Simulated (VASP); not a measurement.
Write the native input for VASP 6.6.1 that does the following.

* Task: single point
* Functional: r2SCAN
* Potentials or basis: VASP PAW PBE potentials, release 64 (Sn_d, Se)
* Cutoff: 520 eV
* k mesh: 12 × 12 × 1
* Occupations: gaussian, width 0.01 eV
* Spin: no spin polarisation
* Dipole correction: yes
* Further INCAR settings: ALGO = Normal; EDIFF = 1e-06; NBANDS = 20

System: SnSe2, a slab with vacuum.

```
CELL_PARAMETERS angstrom
3.98860 0.00000 0.00000
-1.99430 3.45423 0.00000
0.00000 0.00000 30.06503
ATOMIC_POSITIONS crystal
Sn 0.00000 0.00000 0.29935
Se 0.33333 0.66667 0.34999
Se 0.66667 0.33333 0.24871
```

This cell differs from its parent crystal: strain +4.0%.

The input as run:

POSCAR

```
SnSe2
1.0
    3.9886010530      0.0000000000      0.0000000000
   -1.9943005265      3.4542298374      0.0000000000
    0.0000000000      0.0000000000     30.0650267632
Sn Se
1 2
Direct
    0.0000000000      0.0000000000      0.2993511388
    0.3333333333      0.6666666667      0.3499932602
    0.6666666667      0.3333333333      0.2487090174
```

INCAR.step1

```
SYSTEM = SnSe2
ALGO = Normal
DIPOL = 0.5 0.5 0.299
EDIFF = 1E-4
ENCUT = 520
GGA = PE
IDIPOL = 3
ISMEAR = 0
LASPH = .TRUE.
LCHARG = .FALSE.
LDIPOL = .TRUE.
LREAL = .FALSE.
LWAVE = .TRUE.
NBANDS = 20
NELM = 60
PREC = Accurate
SIGMA = 0.01
```

INCAR.step2

```
SYSTEM = SnSe2
ALGO = Normal
DIPOL = 0.5 0.5 0.299
EDIFF = 1E-6
ENCUT = 520
IDIPOL = 3
ISIF = 2
ISMEAR = 0
ISTART = 1
LASPH = .TRUE.
LCHARG = .FALSE.
LDIPOL = .TRUE.
LMIXTAU = .TRUE.
LREAL = .FALSE.
LWAVE = .FALSE.
METAGGA = R2SCAN
NBANDS = 20
NELM = 60
PREC = Accurate
SIGMA = 0.01
```

KPOINTS

```
k-points
0
G
  12 12 1
  0 0 0
```

Potentials or basis: VASP PAW PBE potentials, release 64 (Sn_d, Se).

Command:

```bash
$ cat potpaw_PBE.64/Sn_d/POTCAR potpaw_PBE.64/Se/POTCAR > POTCAR
$ cp INCAR.step1 INCAR
$ mpirun -np 1 vasp_std > vasp.out
$ cp INCAR.step2 INCAR
$ mpirun -np 1 vasp_std > vasp.out
```

Results of the run:

* Largest force: 0.018 eV/Å
* Band gap on the k mesh: 1.25 eV (least direct gap 1.44 eV)

Caveat: the cell differs from its parent crystal (strain +4.0%); the PAW data sets were made with another functional, which shifts forces and pressure a little; spin-orbit coupling is left out, which moves the levels of the heavy elements.

It took 29 min on 1 thread of Intel Xeon 8259CL, on a shared host, peak memory 0.6 GiB.
